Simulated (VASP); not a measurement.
# Cs2SnI6 (Fm-3m) in VASP: further runs, part 2 of 3

VASP 6.6.1. Earlier steps stand in the parts before.

## (3) Electric field gradients, LDA

Contents of INCAR:

```
PREC = Accurate
ENCUT = 400
EDIFF = 1E-8
ISMEAR = -1
SIGMA = 0.02
LREAL = False
LASPH = True
NELM = 120
ALGO = Normal
ISIF = 2
LWAVE = False
LCHARG = False
LEFG = True
NBANDS = 47
GGA_COMPAT = False
```

Contents of KPOINTS:

```
Automatic mesh
0
Gamma
  5 5 5
```

Contents of POSCAR:

```
Cs2SnI6
1.0
    0.0000000000      5.8150000000      5.8150000000
    5.8150000000      0.0000000000      5.8150000000
    5.8150000000      5.8150000000      0.0000000000
Cs Sn I
2 1 6
Direct
    0.2500000000      0.2500000000      0.2500000000
    0.7500000000      0.7500000000      0.7500000000
    0.0000000000      0.0000000000      0.0000000000
    0.7512468976      0.2487531024      0.2487531024
    0.2487531024      0.7512468976      0.2487531024
    0.2487531024      0.7512468976      0.7512468976
    0.7512468976      0.2487531024      0.7512468976
    0.2487531024      0.2487531024      0.7512468976
    0.7512468976      0.7512468976      0.2487531024
```

Potentials or basis: VASP PAW LDA potentials, release 64 (Cs_sv, Sn_d, I).

The run is started by

```
$ cat potpaw_LDA.64/Cs_sv/POTCAR potpaw_LDA.64/Sn_d/POTCAR potpaw_LDA.64/I/POTCAR > POTCAR
$ mpirun -np 1 vasp_std > vasp.out
```

OUTCAR:

```text
PREC = Accurate
   ENCUT = 400
   EDIFF = 1E-8
   ISMEAR = -1
   LREAL = False
   LASPH = True
   NELM = 120
   ISIF = 2

 ion  position               nearest neighbor table
   1  0.250  0.250  0.250-
   2  0.750  0.750  0.750-
   3  0.000  0.000  0.000-   4 2.89   5 2.89   6 2.89   7 2.89   8 2.89   9 2.89
   4  0.751  0.249  0.249-   3 2.89
   5  0.249  0.751  0.249-   3 2.89
   6  0.249  0.751  0.751-   3 2.89
   7  0.751  0.249  0.751-   3 2.89
   8  0.249  0.249  0.751-   3 2.89
   9  0.751  0.751  0.249-   3 2.89

  LATTYP: Found a face centered cubic cell.
 ALAT       =    11.6300000000

  Lattice vectors:

 A1 = (   0.0000000000,   5.8150000000,   5.8150000000)
 A2 = (   5.8150000000,   0.0000000000,   5.8150000000)
 A3 = (   5.8150000000,   5.8150000000,   0.0000000000)

Analysis of symmetry for initial positions (statically):
=====================================================================
 Subroutine PRICEL returns:
 Original cell was already a primitive cell.

 Routine SETGRP: Setting up the symmetry group for a
 face centered cubic supercell.

 Subroutine GETGRP returns: Found 48 space group operations
 (whereof 48 operations were pure point group operations)
 out of a pool of 48 trial point group operations.

The static configuration has the point symmetry O_h .

Analysis of symmetry for dynamics (positions and initial velocities):
=====================================================================
 Subroutine PRICEL returns:
 Original cell was already a primitive cell.

 Routine SETGRP: Setting up the symmetry group for a
 face centered cubic supercell.

 Subroutine GETGRP returns: Found 48 space group operations
 (whereof 48 operations were pure point group operations)
 out of a pool of 48 trial point group operations.

The dynamic configuration has the point symmetry O_h .

 Subroutine INISYM returns: Found 48 space group operations
 (whereof 48 operations are pure point group operations),
 and found     1 'primitive' translations

----------------------------------------------------------------------------------------

                                     Primitive cell

  volume of cell :     393.2594

  direct lattice vectors                    reciprocal lattice vectors
     0.000000000  5.815000000  5.815000000    -0.085984523  0.085984523  0.085984523
     5.815000000  0.000000000  5.815000000     0.085984523 -0.085984523  0.085984523
     5.815000000  5.815000000  0.000000000     0.085984523  0.085984523 -0.085984523

  length of vectors
     8.223651865  8.223651865  8.223651865     0.148929562  0.148929562  0.148929562

  position of ions in fractional coordinates (direct lattice)
     0.250000000  0.250000000  0.250000000
     0.750000000  0.750000000  0.750000000
     0.000000000  0.000000000  0.000000000
     0.751246898  0.248753102  0.248753102
[... 107 lines left out ...]
  volume of cell :      393.26
 maximum number of plane-waves:      7174
 NGX is ok and might be reduce to    54

 number of electron      73.9999991 magnetization

 Free energy of the ion-electron system (eV)
  ---------------------------------------------------
  ext. energy  EPLUGINS =         0.00000000
  ---------------------------------------------------
  free energy    TOTEN  =       -26.75248858 eV

  energy without entropy =      -26.75132559  energy(sigma->0) =      -26.75190709

 E-fermi :   1.8131     XC(G=0):  -8.3055

 val. band max:        1.7736250441   @ k =   0.0000   0.0000   0.0000
 cond. band min:       2.0537274836   @ k =   0.2000   0.0000   0.0000
 fundamental gap:      0.2801024395
 Fermi energy:         1.8131073689

 k-point     1 :       0.0000    0.0000    0.0000
  band No.  band energies     occupation
      1     -19.5818      2.00000
      2     -19.5818      2.00000
      3     -19.5310      2.00000
      4     -19.5310      2.00000
      5     -19.5310      2.00000
      6     -18.6018      2.00000
[... 489 lines left out ...]
     46       7.6012      0.00000
     47       7.6545      0.00000

------------------------ aborting loop because EDIFF is reached ----------------------------------------

  FORCE on cell =-STRESS in cart. coord.  units (eV):
  Direction    XX          YY          ZZ          XY          YZ          ZX
  --------------------------------------------------------------------------------------
  -------------------------------------------------------------------------------------
  Total       -3.5161632     -3.5161632     -3.5161632      0.0000000      0.0000000     -0.0000000
  in kB      -14.3251919    -14.3251919    -14.3251919      0.0000000      0.0000000     -0.0000000
  external PRESSURE =     -14.3251919 kB  Pullay stress =       0.0000000 kB

 VOLUME and BASIS-vectors are now :
 -----------------------------------------------------------------------------
  energy-cutoff  :      400.00
  volume of cell :      393.26
      direct lattice vectors                 reciprocal lattice vectors
     0.000000000  5.815000000  5.815000000    -0.085984523  0.085984523  0.085984523
     5.815000000  0.000000000  5.815000000     0.085984523 -0.085984523  0.085984523
     5.815000000  5.815000000  0.000000000     0.085984523  0.085984523 -0.085984523

 POSITION                                       TOTAL-FORCE (eV/Angst)
 -----------------------------------------------------------------------------------
      2.90750      2.90750      2.90750        -0.000000      0.000000      0.000000
      8.72250      8.72250      8.72250        -0.000000      0.000000      0.000000
      0.00000      0.00000      0.00000        -0.000000      0.000000      0.000000
      2.89300      5.81500      5.81500        -0.162792      0.000000      0.000000
      5.81500      2.89300      5.81500        -0.000000     -0.162792      0.000000
      8.73700      5.81500      5.81500         0.162792      0.000000      0.000000
      5.81500      8.73700      5.81500        -0.000000      0.162792      0.000000
      5.81500      5.81500      2.89300        -0.000000      0.000000     -0.162792
      5.81500      5.81500      8.73700        -0.000000      0.000000      0.162792
 -----------------------------------------------------------------------------------
    total drift:                                0.000000      0.000000      0.000000

  FREE ENERGIE OF THE ION-ELECTRON SYSTEM (eV)
  ---------------------------------------------------
  free  energy   TOTEN  =       -26.7524885830 eV

  energy  without entropy=      -26.7513255949  energy(sigma->0) =      -26.75190709

 Electric field gradients (V/A^2)
---------------------------------------------------------------------
 ion       V_xx      V_yy      V_zz      V_xy      V_xz      V_yz
---------------------------------------------------------------------
   1       0.000     0.000    -0.000    -0.001    -0.001    -0.001
   2       0.000     0.000    -0.000    -0.001    -0.001    -0.001
   3      -0.000    -0.000     0.000     0.002     0.002     0.002
   4     563.236  -281.618  -281.618     0.001     0.001     0.000
   5    -281.618   563.236  -281.618     0.001     0.000     0.001
   6     563.236  -281.618  -281.618     0.001     0.001     0.000
   7    -281.618   563.236  -281.618     0.001     0.000     0.001
   8    -281.618  -281.618   563.236     0.000     0.001     0.001
   9    -281.618  -281.618   563.236     0.000     0.001     0.001
---------------------------------------------------------------------

 Electric field gradients after diagonalization (V/A^2)
 (convention: |V_zz| > |V_xx| > |V_yy|)
----------------------------------------------------------------------
 ion       V_xx      V_yy      V_zz     asymmetry (V_yy - V_xx)/ V_zz
----------------------------------------------------------------------
   1       0.001     0.001    -0.002       0.000
   2       0.001     0.001    -0.002       0.000
   3      -0.002    -0.002     0.005       0.000
   4    -281.618  -281.618   563.236       0.000
   5    -281.618  -281.618   563.236       0.000
   6    -281.618  -281.618   563.236       0.000
   7    -281.618  -281.618   563.236       0.000
   8    -281.618  -281.618   563.236       0.000
   9    -281.618  -281.618   563.236       0.000
----------------------------------------------------------------------

           NMR quadrupolar parameters

 Cq : quadrupolar parameter    Cq=e*Q*V_zz/h
 eta: asymmetry parameters     (V_yy - V_xx)/ V_zz
 Q  : nuclear electric quadrupole moment in mb (millibarn)
----------------------------------------------------------------------
 ion       Cq(MHz)       eta       Q (mb)
----------------------------------------------------------------------
   1      -0.000       0.000       1.000
   2      -0.000       0.000       1.000
   3       0.000       0.000       1.000
   4       1.362       0.000       1.000
   5       1.362       0.000       1.000
   6       1.362       0.000       1.000
   7       1.362       0.000       1.000
   8       1.362       0.000       1.000
   9       1.362       0.000       1.000
----------------------------------------------------------------------
```

Run time: 2.6 min. Hardware: 1 thread of Intel Xeon 6975P-C (Granite Rapids), shared host; peak memory 0.37 GiB.

What came out:

- Free energy: -26.7525 eV
- Pressure: -1.4 GPa
- Largest force: 0.163 eV/Å
- Band gap on the k mesh: zero (filled and empty bands touch)
- Largest electric field gradient by atom: Cs -0.0; Sn +0.0; I +563.2 V/Å²

Forces in eV/Å, atoms in the order of the input:
```
Cs   0.000  0.000  0.000
Cs   0.000  0.000  0.000
Sn   0.000  0.000  0.000
I   -0.163  0.000  0.000
I    0.000 -0.163  0.000
I    0.163  0.000  0.000
I    0.000  0.163  0.000
I    0.000  0.000 -0.163
I    0.000  0.000  0.163
```

Levels at points of the mesh, in eV from the Fermi level:
```csv
k point,band 34,band 35,band 36,band 37,band 38,band 39,band 40,band 41
"(0.00, 0.00, 0.00)",-0.51,-0.24,-0.04,-0.04,-0.04,3.71,3.71,3.71
```

Electric field gradients, principal values (V/Å²):
```
atom     least    middle  greatest (by size)
1 Cs     0.001     0.001              -0.002
2 Cs     0.001     0.001              -0.002
3 Sn    -0.002    -0.002               0.005
 4 I  -281.618  -281.618             563.236
 5 I  -281.618  -281.618             563.236
 6 I  -281.618  -281.618             563.236
 7 I  -281.618  -281.618             563.236
 8 I  -281.618  -281.618             563.236
 9 I  -281.618  -281.618             563.236
```

Caveat: semilocal functionals underestimate gaps, and a narrow one can read as zero; without QUAD_EFG the Cq values of the log hold for a quadrupole moment of 1 mb, not for the nuclei; spin-orbit coupling is left out, which moves the levels of the heavy elements.

(Continued in part 3 of 3.)

The gap in the log of VASP goes by the Fermi energy; the results here count the filled bands.